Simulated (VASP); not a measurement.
# Zr (P6/mmm) in VASP: notebook, part 2 of 2

VASP 6.6.1.

### Step 4. Relaxation of shape and atoms at fixed volume, PBE (21.72 Å³/atom)

This run uses another cell than the first one, of 21.72 Å³/atom.

File INCAR:

```
PREC     = Accurate       # precision mode
ENCUT    = 500            # plane-wave cutoff, eV
EDIFF    = 1E-7           # SCF threshold, eV
ISMEAR   = 1              # smearing method
SIGMA    = 0.2            # smearing width, eV
LREAL    = False          # projectors in reciprocal space
LASPH    = True           # aspherical terms in the spheres
NELM     = 120            # most SCF steps
ALGO     = Normal         # electronic algorithm
ISIF     = 4              # what is computed and relaxed
LWAVE    = False          # write WAVECAR
LCHARG   = False          # write CHGCAR
GGA      = PE             # functional
IBRION   = 2              # ionic algorithm
NSW      = 50             # ionic steps
EDIFFG   = -0.01          # ionic threshold
GGA_COMPAT= False        
NELMIN   = 4
```

File KPOINTS:

```
Automatic mesh
0
Gamma
  12 12 14
```

File POSCAR:

```
Zr
1.0
    4.9389633382      0.0000000000      0.0000000000
   -2.4694816691      4.2772677192      0.0000000000
    0.0000000000      0.0000000000      3.0843442653
Zr
3
Direct
    0.6666666667      0.3333333333      0.5000000000
    0.3333333333      0.6666666667      0.5000000000
    0.0000000000      0.0000000000      0.0000000000
```

Potentials or basis: VASP PAW PBE potentials, release 64 (Zr_sv).

Run with:

```
$ cat potpaw_PBE.64/Zr_sv/POTCAR > POTCAR
$ mpirun -np 1 vasp_std > vasp.out
```

OUTCAR:

```text
PREC = Accurate
   ENCUT = 500
   EDIFF = 1E-7
   ISMEAR = 1
   LREAL = False
   LASPH = True
   NELM = 120
   ISIF = 4
   GGA = PE
   IBRION = 2
   NSW = 50
   EDIFFG = -0.01
   NELMIN = 4

 ion  position               nearest neighbor table
   1  0.667  0.333  0.500-   2 2.85   2 2.85   2 2.85   3 3.24   3 3.24   3 3.24   3 3.24   3 3.24
                             3 3.24
   2  0.333  0.667  0.500-   1 2.85   1 2.85   1 2.85   3 3.24   3 3.24   3 3.24   3 3.24   3 3.24
                             3 3.24
   3  0.000  0.000  0.000-   1 3.24   2 3.24   1 3.24   2 3.24   2 3.24   2 3.24   1 3.24   1 3.24
                             1 3.24   1 3.24   2 3.24   2 3.24

  LATTYP: Found a hexagonal cell.
 ALAT       =     4.9389633382
 C/A-ratio  =     0.6244922374

  Lattice vectors:

 A1 = (   4.9389633382,   0.0000000000,   0.0000000000)
 A2 = (  -2.4694816691,   4.2772677192,   0.0000000000)
 A3 = (   0.0000000000,   0.0000000000,   3.0843442653)

Analysis of symmetry for initial positions (statically):
=====================================================================
 Subroutine PRICEL returns:
 Original cell was already a primitive cell.

 Routine SETGRP: Setting up the symmetry group for a
 hexagonal supercell.

 Subroutine GETGRP returns: Found 24 space group operations
 (whereof 24 operations were pure point group operations)
 out of a pool of 24 trial point group operations.

The static configuration has the point symmetry D_6h.

Analysis of symmetry for dynamics (positions and initial velocities):
=====================================================================
 Subroutine PRICEL returns:
 Original cell was already a primitive cell.

 Routine SETGRP: Setting up the symmetry group for a
 hexagonal supercell.

 Subroutine GETGRP returns: Found 24 space group operations
 (whereof 24 operations were pure point group operations)
 out of a pool of 24 trial point group operations.
[... 116 lines left out ...]
   EMIN   =  10.00;   EMAX   =-10.00  energy-range for DOS
   EFERMI =   0.00;   METHOD = LEGACY
   ISMEAR =     1;   SIGMA  =   0.20  broadening in eV -4-tet -1-fermi 0-gaus
   EFERMI_NEDOS =   21; number of points for ismear=-14 and -15
   IALGO  =     38    algorithm
   IMIX   =      4    mixing-type and parameters
     AMIX     =   0.40;   BMIX     =  1.00
     AMIX_MAG =   1.60;   BMIX_MAG =  1.00
  volume/ion in A,a.u.               =      21.72       146.57
  Fermi-wavevector in a.u.,A,eV,Ry     =   1.343344  2.538552 24.552715  1.804574
  Thomas-Fermi vector in A             =   2.471426
   LORBIT       =      0    0 simple, 1 ext, 2 COOP (PROOUT), +10 PAW based schemes
   GGA     = PE    functional components
   LHFCALC =     F    Hartree Fock is set to
   AEXX    =    0.0000 exact exchange contribution
   IVDW    =     0    specifies the selected vdW correction
   LEPSILON=     F    determine dielectric tensor
   LRPA    =     F    only Hartree local field effects (RPA)
 conjugate gradient relaxation of ions
 non-spin polarized calculation
 Methfessel and Paxton  Order N= 1 SIGMA  =   0.20
  energy-cutoff  :      500.00
  volume of cell :       65.16
 maximum number of plane-waves:      1671
 NGX is ok and might be reduce to    36

 number of electron      36.0000000 magnetization

 Free energy of the ion-electron system (eV)
  ---------------------------------------------------
  ext. energy  EPLUGINS =         0.00000000
  ---------------------------------------------------
  free energy    TOTEN  =       -25.47541049 eV

  energy without entropy =      -25.47539345  energy(sigma->0) =      -25.47540481

 E-fermi :   9.6556     XC(G=0): -11.3999

 val. band max:        9.6524074175   @ k =   0.4167   0.0833   0.2143
 cond. band min:       9.6609880125   @ k =   0.4167   0.0000   0.1429
 fundamental gap:      0.0085805950
 Fermi energy:         9.6555777300

 k-point     1 :       0.0000    0.0000    0.0000
  band No.  band energies     occupation
      1     -39.0770      2.00000
      2     -38.8196      2.00000
      3     -38.5896      2.00000
      4     -17.3143      2.00000
      5     -17.3143      2.00000
      6     -17.2554      2.00000
[... 589 lines left out ...]
     21      10.5993     -0.00000
     22      11.1364     -0.00000

 [... further k-points ...]
[... 5 lines left out ...]
  --------------------------------------------------------------------------------------
  -------------------------------------------------------------------------------------
  Total        2.6886481      2.6886481      2.7164700      0.0000000      0.0000000      0.0000000
  in kB       66.1118730     66.1118730     66.7959930      0.0000000      0.0000000      0.0000000
  external PRESSURE =      66.3399130 kB  Pullay stress =       0.0000000 kB

 VOLUME and BASIS-vectors are now :
 -----------------------------------------------------------------------------
  energy-cutoff  :      500.00
  volume of cell :       65.16
      direct lattice vectors                 reciprocal lattice vectors
     4.938963338  0.000000000  0.000000000     0.202471639  0.116897055  0.000000000
    -2.469481669  4.277267719  0.000000000     0.000000000  0.233794110  0.000000000
     0.000000000  0.000000000  3.084344265     0.000000000  0.000000000  0.324218023

 POSITION                                       TOTAL-FORCE (eV/Angst)
 -----------------------------------------------------------------------------------
      2.46948      1.42576      1.54217         0.000000      0.000000     -0.000000
     -0.00000      2.85151      1.54217        -0.000000      0.000000      0.000000
      0.00000      0.00000      0.00000        -0.000000      0.000000     -0.000000
 -----------------------------------------------------------------------------------
    total drift:                                0.000000     -0.000000     -0.000000

  FREE ENERGIE OF THE ION-ELECTRON SYSTEM (eV)
  ---------------------------------------------------
  free  energy   TOTEN  =       -25.4754104868 eV

  energy  without entropy=      -25.4753934505  energy(sigma->0) =      -25.47540481

 reached required accuracy - stopping structural energy minimisation
```

OSZICAR:

```text
N       E                     dE             d eps       ncg     rms          rms(c)
DAV:   1     0.365424463953E+03    0.36542E+03   -0.19612E+04  6688   0.161E+03
DAV:   2     0.135244557142E+01   -0.36407E+03   -0.35918E+03  7672   0.460E+02
DAV:   3    -0.252229262925E+02   -0.26575E+02   -0.26081E+02 12644   0.901E+01
DAV:   4    -0.264527212652E+02   -0.12298E+01   -0.12230E+01  9246   0.193E+01
DAV:   5    -0.264834637982E+02   -0.30743E-01   -0.30706E-01  9942   0.285E+00    0.204E+01
DAV:   6    -0.256269286701E+02    0.85654E+00   -0.14826E+00  7444   0.987E+00    0.846E+00
DAV:   7    -0.254686294052E+02    0.15830E+00   -0.96429E-01  9216   0.692E+00    0.142E+00
DAV:   8    -0.254712301804E+02   -0.26008E-02   -0.11140E-01  9300   0.224E+00    0.112E+00
DAV:   9    -0.254776936601E+02   -0.64635E-02   -0.60628E-02  8958   0.212E+00    0.305E-01
DAV:  10    -0.254754037252E+02    0.22899E-02   -0.15063E-02  8292   0.881E-01    0.444E-02
DAV:  11    -0.254754132905E+02   -0.95653E-05   -0.50509E-04  9136   0.153E-01    0.200E-02
DAV:  12    -0.254754119671E+02    0.13234E-05   -0.35600E-05 10366   0.439E-02    0.950E-03
DAV:  13    -0.254754105246E+02    0.14426E-05   -0.13208E-05  9466   0.266E-02    0.282E-03
DAV:  14    -0.254754104868E+02    0.37766E-07   -0.54935E-07  8934   0.593E-03
   1 F= -.25475410E+02 E0= -.25475405E+02  d E =-.254754E+02
```

CONTCAR:

```text
Zr
   1.00000000000000
     4.9389633381999998    0.0000000000000000    0.0000000000000000
    -2.4694816690999999    4.2772677192000002    0.0000000000000000
     0.0000000000000000    0.0000000000000000    3.0843442652999999
  Zr
     3
Direct
     0.6666666667000030    0.3333333332999970    0.5000000000000000
     0.3333333332999970    0.6666666667000030    0.5000000000000000
     0.0000000000000000    0.0000000000000000    0.0000000000000000

  0.00000000E+00  0.00000000E+00  0.00000000E+00
  0.00000000E+00  0.00000000E+00  0.00000000E+00
  0.00000000E+00  0.00000000E+00  0.00000000E+00
```

Run time: 4.9 min. Hardware: 1 thread of Oxide Virtual Turin-like, shared host; peak memory 0.26 GiB.

What came out:

- Free energy: -25.4754 eV
- Pressure after relaxing: 6.6 GPa
- Band gap on the k mesh: zero (bands 18 and 19 overlap by 0.64 eV)

Final structure:
```
Zr
1.0
     4.93896    0.00000    0.00000
    -2.46948    4.27727    0.00000
     0.00000    0.00000    3.08434
Zr
3
Direct
  0.66667 0.33333 0.50000
  0.33333 0.66667 0.50000
  0.00000 0.00000 0.00000
```

### Step 5. Overview

```tsv
task	cell	gap on the mesh (eV)	pressure (GPa)
single point	a = 5.193, b = 5.193, c = 3.236 Å, angles 90.0, 90.0, 120.0°, 3 atoms	none	-7.0
relaxation of shape and atoms at fixed volume	relaxed from a = 4.886, b = 4.886, c = 3.051 Å, angles 90.0, 90.0, 120.0°, 3 atoms	none	10.7
relaxation of shape and atoms at fixed volume	relaxed from a = 4.939, b = 4.939, c = 3.084 Å, angles 90.0, 90.0, 120.0°, 3 atoms	none	6.6
```

Alike in all rows: level PBE; potentials or basis VASP PAW PBE potentials, release 64 (Zr_sv); no spin polarisation; k mesh 12 × 12 × 14; cutoff (eV) 500; smearing methfessel-paxton 0.2 eV.

Caveats: the cell stands under tension (at least some runs).

Total energies depend on the potentials used, so only differences within one code and one set of settings carry meaning.
